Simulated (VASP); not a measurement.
# ScAsS (P2) in VASP: single point with PBE

Aim: the single point of ScAsS with PBE.

Program: VASP 6.6.1. These are calculated values, not measurements. Logs are shortened: lines on timing, memory, paths and dates and some standing lists are left out, and cuts for length are marked.

## 1. The cell of the first run

It takes space group P2 (No. 3, monoclinic). The conventional cell has a = 3.643 Å, b = 3.963 Å, c = 8.900 Å, α = 90.00°, β = 100.48°, γ = 90.00°. Sc (site symmetry 1) has 3 S at 2.62 to 2.75 Å and 4 As at 2.71 to 2.86 Å within 3.5 Å. As (site symmetry 1) has 2 S at 2.33 to 3.08 Å and 4 Sc at 2.71 to 2.86 Å within 3.1 Å. Within 3.1 Å of S (site symmetry 2) lie 2 As at 2.33 Å and 2 Sc at 2.75 Å. S (site symmetry 2) has 4 Sc at 2.62 to 2.66 Å and 4 As at 3.08 to 3.45 Å within 3.5 Å.

## 2. Single point, PBE

INCAR

```
SYSTEM = ScAsS
PREC = Accurate ; ENCUT = 520
EDIFF = 1E-6 ; ISMEAR = 0
SIGMA = 0.1 ; LREAL = .FALSE.
LASPH = .TRUE. ; NELM = 60
ALGO = Normal ; ISIF = 2
LWAVE = .FALSE. ; LCHARG = .FALSE.
GGA = PE ; NBANDS = 31
```

KPOINTS

```
Automatic mesh
0
G
  10 10 4
  0 0 0
```

POSCAR

```
ScAsS
1.0
    3.6425404978      0.0000000000      0.0060632526
    0.0000000000      3.9631534980      0.0000000000
   -1.6331191698      0.0000000000      8.7493502217
Sc As S
2 2 2
Direct
    0.8969611488      0.5170350106      0.7855564329
    0.1030388512      0.5170350106      0.2144435671
    0.3357423346      0.0223298725      0.7051538300
    0.6642576654      0.0223298725      0.2948461700
    0.0000000000      0.3202095474      0.5000000000
    0.5000000000      0.6005881841      0.0000000000
```

Potentials or basis: VASP PAW PBE potentials, release 64 (Sc_sv, As, S).

Command:

```console
cat potpaw_PBE.64/Sc_sv/POTCAR potpaw_PBE.64/As/POTCAR potpaw_PBE.64/S/POTCAR > POTCAR
mpirun -np 1 vasp_std > vasp.out
```

OUTCAR:

```text
SYSTEM = ScAsS
   PREC = Accurate
   ENCUT = 520
   EDIFF = 1E-6
   ISMEAR = 0
   LREAL = .FALSE.
   LASPH = .TRUE.
   NELM = 60
   ISIF = 2
   GGA = PE

 ion  position               nearest neighbor table
   1  0.897  0.517  0.786-   6 2.62   6 2.66   3 2.71   3 2.74   5 2.75   3 2.83   3 2.86
   2  0.103  0.517  0.214-   6 2.62   6 2.66   4 2.71   4 2.74   5 2.75   4 2.83   4 2.86
   3  0.336  0.022  0.705-   5 2.33   1 2.71   1 2.74   1 2.83   1 2.86
   4  0.664  0.022  0.295-   5 2.33   2 2.71   2 2.74   2 2.83   2 2.86
   5  0.000  0.320  0.500-   3 2.33   4 2.33   1 2.75   2 2.75
   6  0.500  0.601  0.000-   1 2.62   2 2.62   2 2.66   1 2.66

  LATTYP: Found a simple monoclinic cell.
 ALAT       =     3.6425455441
 B/A-ratio  =     1.0880175553
 C/A-ratio  =     2.4434728343
 COS(beta)  =    -0.1818504719

  Lattice vectors:

 A1 = (   3.6425404978,   0.0000000000,   0.0060632526)
 A2 = (   0.0000000000,   3.9631534980,   0.0000000000)
 A3 = (  -1.6331191698,   0.0000000000,   8.7493502217)

Analysis of symmetry for initial positions (statically):
=====================================================================
 Subroutine PRICEL returns:
 Original cell was already a primitive cell.

 Routine SETGRP: Setting up the symmetry group for a
 simple monoclinic supercell.

 Subroutine GETGRP returns: Found  2 space group operations
 (whereof  2 operations were pure point group operations)
 out of a pool of  4 trial point group operations.

The static configuration has the point symmetry C_2 .

Analysis of symmetry for dynamics (positions and initial velocities):
=====================================================================
 Subroutine PRICEL returns:
 Original cell was already a primitive cell.

 Routine SETGRP: Setting up the symmetry group for a
 simple monoclinic supercell.

 Subroutine GETGRP returns: Found  2 space group operations
 (whereof  2 operations were pure point group operations)
 out of a pool of  4 trial point group operations.

The dynamic configuration has the point symmetry C_2 .

 Subroutine INISYM returns: Found  2 space group operations
 (whereof  2 operations are pure point group operations),
 and found     1 'primitive' translations

----------------------------------------------------------------------------------------

                                     Primitive cell

  volume of cell :     126.3444

  direct lattice vectors                    reciprocal lattice vectors
     3.642540498  0.000000000  0.006063253     0.274448395  0.000000000  0.051227454
     0.000000000  3.963153498  0.000000000     0.000000000  0.252324317  0.000000000
    -1.633119170  0.000000000  8.749350222    -0.000190191  0.000000000  0.114258701

  length of vectors
     3.642545544  3.963153498  8.900461085     0.279188420  0.252324317  0.114258860

  position of ions in fractional coordinates (direct lattice)
     0.896961149  0.517035011  0.785556433
     0.103038851  0.517035011  0.214443567
     0.335742335  0.022329873  0.705153830
     0.664257665  0.022329873  0.294846170
     1.000000000  0.320209547  0.500000000
     0.500000000  0.600588184  0.000000000

  ion indices of the primitive-cell ions
   primitive index   ion index
                 1           1
                 2           2
                 3           3
                 4           4
                 5           5
                 6           6

----------------------------------------------------------------------------------------

 KPOINTS: Automatic mesh

Automatic generation of k-mesh.
 Grid dimensions read from file:
 generate k-points for:   10   10    4

 Generating k-lattice:

  Cartesian coordinates                     Fractional coordinates (reciprocal lattice)
     0.027444840  0.000000000  0.005122745     0.100000000  0.000000000 -0.000000000
     0.000000000  0.025232432  0.000000000     0.000000000  0.100000000  0.000000000
    -0.000047548  0.000000000  0.028564675     0.000000000  0.000000000  0.250000000

  Length of vectors
     0.027918842  0.025232432  0.028564715

  Shift w.r.t. Gamma in fractional coordinates (k-lattice)
     0.000000000  0.000000000  0.000000000

 Subroutine IBZKPT returns following result:
 ===========================================

 Found    132 irreducible k-points:

 Following reciprocal coordinates:
            Coordinates               Weight
  0.000000  0.000000  0.000000      1.000000
  0.100000  0.000000  0.000000      2.000000
  0.200000  0.000000  0.000000      2.000000
  0.300000  0.000000  0.000000      2.000000
  0.400000  0.000000  0.000000      2.000000
  0.500000  0.000000  0.000000      1.000000
[... 16 lines left out ...]
  0.400000  0.300000  0.000000      4.000000
  0.500000  0.300000  0.000000      2.000000
 [... further k-points ...]
   k-points           NKPTS =    132   k-points in BZ     NKDIM =    132   number of bands    NBANDS=     31
   number of dos      NEDOS =    301   number of ions     NIONS =      6
   total plane-waves  NPLWV =  58800
   dimension x,y,z NGX =    28 NGY =   30 NGZ =   70
   dimension x,y,z NGXF=    56 NGYF=   60 NGZF=  140
   ions per type =               2   2   2
   NGX,Y,Z   is equivalent  to a cutoff of  12.78, 12.58, 13.07 a.u.
   NGXF,Y,Z  is equivalent  to a cutoff of  25.56, 25.17, 26.15 a.u.
 SYSTEM =  ScAsS
   PREC   = accura    normal or accurate (medium, high low for compatibility)
   ISTART =      0    job   : 0-new  1-cont  2-samecut
   ICHARG =      2    charge: 1-file 2-atom 10-const
   ISPIN  =      1    spin polarized calculation?
   LNONCOLLINEAR =      F non collinear calculations
   LSORBIT =      F    spin-orbit coupling
   LASPH  =      T    aspherical Exc in radial PAW
   ENCUT  =  520.0 eV  38.22 Ry    6.18 a.u.   6.77  7.37 16.55*2*pi/ulx,y,z
   NELM   =     60;   NELMIN=  2; NELMDL= -5     # of ELM steps
   EDIFF  = 0.1E-05   stopping-criterion for ELM
   LREAL  =      F    real-space projection
   EDIFFG = 0.1E-04   stopping-criterion for IOM
   NSW    =      0    number of steps for IOM
   IBRION =     -1    ionic relax: 0-MD 1-quasi-New 2-CG
   NFREE  =      0    steps in history (QN), initial steepest desc. (CG)
   ISIF   =      2    stress and relaxation
   ISYM   =      2    0-nonsym 1-usesym 2-fastsym
   POTIM  = 0.5000    time-step for ionic-motion
   TEBEG  =    0.0;   TEEND  =   0.0 temperature during run
   PSTRESS=    0.0 pullay stress
   NELECT =      44.0000    total number of electrons
   NUPDOWN=      -1.0000    fix difference up-down
   EMIN   =  10.00;   EMAX   =-10.00  energy-range for DOS
   EFERMI =   0.00;   METHOD = LEGACY
   ISMEAR =     0;   SIGMA  =   0.10  broadening in eV -4-tet -1-fermi 0-gaus
   EFERMI_NEDOS =   21; number of points for ismear=-14 and -15
   IALGO  =     38    algorithm
   IMIX   =      4    mixing-type and parameters
     AMIX     =   0.40;   BMIX     =  1.00
     AMIX_MAG =   1.60;   BMIX_MAG =  1.00
  volume/ion in A,a.u.               =      21.06       142.10
  Fermi-wavevector in a.u.,A,eV,Ry     =   1.151791  2.176570 18.049799  1.326623
  Thomas-Fermi vector in A             =   2.288446
   LORBIT       =      0    0 simple, 1 ext, 2 COOP (PROOUT), +10 PAW based schemes
   GGA     = PE    functional components
   LHFCALC =     F    Hartree Fock is set to
   AEXX    =    0.0000 exact exchange contribution
   IVDW    =     0    specifies the selected vdW correction
   LEPSILON=     F    determine dielectric tensor
   LRPA    =     F    only Hartree local field effects (RPA)
 non-spin polarized calculation
 Gauss-broadening in eV      SIGMA  =   0.10
  energy-cutoff  :      520.00
  volume of cell :      126.34
 maximum number of plane-waves:      3438
   NGX = 13   NGY = 15   NGZ = 33

 number of electron      44.0000004 magnetization

 Free energy of the ion-electron system (eV)
  ---------------------------------------------------
  ext. energy  EPLUGINS =         0.00000000
  ---------------------------------------------------
  free energy    TOTEN  =       -36.02982705 eV

  energy without entropy =      -36.02808360  energy(sigma->0) =      -36.02895532

 E-fermi :   4.8015     XC(G=0):  -9.8909

 val. band max:        4.7895703602   @ k =   0.0000   0.1000   0.0000
 cond. band min:       4.8745221798   @ k =   0.0000   0.1000   0.2500
 fundamental gap:      0.0849518196
 Fermi energy:         4.8015272712

 k-point     1 :       0.0000    0.0000    0.0000
  band No.  band energies     occupation
      1     -45.0273      2.00000
      2     -45.0254      2.00000
      3     -23.7544      2.00000
      4     -23.7165      2.00000
      5     -23.6324      2.00000
      6     -23.6297      2.00000
[... 23 lines left out ...]
     30       7.5003      0.00000
     31       7.8678      0.00000

 k-point     2 :       0.1000    0.0000    0.0000
  band No.  band energies     occupation
      1     -45.0267      2.00000
      2     -45.0248      2.00000
      3     -23.7530      2.00000
      4     -23.7157      2.00000
      5     -23.6314      2.00000
      6     -23.6287      2.00000
[... 23 lines left out ...]
     30       7.4464      0.00000
     31       7.8168      0.00000

 k-point     3 :       0.2000    0.0000    0.0000
  band No.  band energies     occupation
      1     -45.0253      2.00000
      2     -45.0235      2.00000
      3     -23.7493      2.00000
      4     -23.7138      2.00000
      5     -23.6292      2.00000
      6     -23.6275      2.00000
[... 23 lines left out ...]
     30       7.6744      0.00000
     31       8.0024      0.00000

 k-point     4 :       0.3000    0.0000    0.0000
  band No.  band energies     occupation
      1     -45.0236      2.00000
      2     -45.0218      2.00000
      3     -23.7450      2.00000
      4     -23.7121      2.00000
      5     -23.6484      2.00000
      6     -23.6427      2.00000
[... 635 lines left out ...]
     30       7.8301      0.00000
     31       8.0023      0.00000

 k-point    23 :       0.4000    0.3000    0.0000
  band No.  band energies     occupation
      1     -45.0211      2.00000
      2     -45.0193      2.00000
      3     -23.7392      2.00000
      4     -23.7097      2.00000
      5     -23.6649      2.00000
      6     -23.6595      2.00000
[... 23 lines left out ...]
     30       7.8292      0.00000
     31       7.9825      0.00000

 k-point    24 :       0.5000    0.3000    0.0000
  band No.  band energies     occupation
      1     -45.0205      2.00000
      2     -45.0188      2.00000
      3     -23.7381      2.00000
      4     -23.7103      2.00000
      5     -23.6718      2.00000
      6     -23.6669      2.00000
[... 23 lines left out ...]
     30       7.8198      0.00000
     31       8.0525      0.00000

 [... further k-points ...]

------------------------ aborting loop because EDIFF is reached ----------------------------------------

  FORCE on cell =-STRESS in cart. coord.  units (eV):
  Direction    XX          YY          ZZ          XY          YZ          ZX
  --------------------------------------------------------------------------------------
  -------------------------------------------------------------------------------------
  Total        0.1534756      0.1357549      0.1517863      0.0000000      0.0000000      0.0048570
  in kB        1.9462290      1.7215124      1.9248068      0.0000000      0.0000000      0.0615922
  external PRESSURE =       1.8641827 kB  Pullay stress =       0.0000000 kB

 VOLUME and BASIS-vectors are now :
 -----------------------------------------------------------------------------
  energy-cutoff  :      520.00
  volume of cell :      126.34
      direct lattice vectors                 reciprocal lattice vectors
     3.642540498  0.000000000  0.006063253     0.274448395  0.000000000  0.051227454
     0.000000000  3.963153498  0.000000000     0.000000000  0.252324317  0.000000000
    -1.633119170  0.000000000  8.749350222    -0.000190191  0.000000000  0.114258701

 POSITION                                       TOTAL-FORCE (eV/Angst)
 -----------------------------------------------------------------------------------
      1.98431      2.04909      6.87855        -0.002150      0.001784      0.002059
      0.02511      2.04909      1.87687         0.002150      0.001784     -0.002059
      0.07135      0.08850      6.17167         0.013928     -0.016052      0.006914
      1.93807      0.08850      2.58374        -0.013928     -0.016052     -0.006914
     -0.81656      1.26904      4.37468         0.000000      0.018039      0.000000
      1.82127      2.38022      0.00303         0.000000      0.010497      0.000000
 -----------------------------------------------------------------------------------
    total drift:                                0.000000      0.000207     -0.000001

  FREE ENERGIE OF THE ION-ELECTRON SYSTEM (eV)
  ---------------------------------------------------
  free  energy   TOTEN  =       -36.0298270487 eV

  energy  without entropy=      -36.0280835959  energy(sigma->0) =      -36.02895532
```

It took 17 min on 1 thread of Oxide Virtual Turin-like, shared host; peak memory 0.52 GiB.

Results:

```
Free energy   : -36.0298 eV
Pressure      : 0.2 GPa
Largest force : 0.022 eV/Å
```

Forces on the atoms (eV/Å):
```
Sc  -0.002  0.002  0.002
Sc   0.002  0.002 -0.002
As   0.014 -0.016  0.007
As  -0.014 -0.016 -0.007
S    0.000  0.018  0.000
S    0.000  0.010  0.000
```
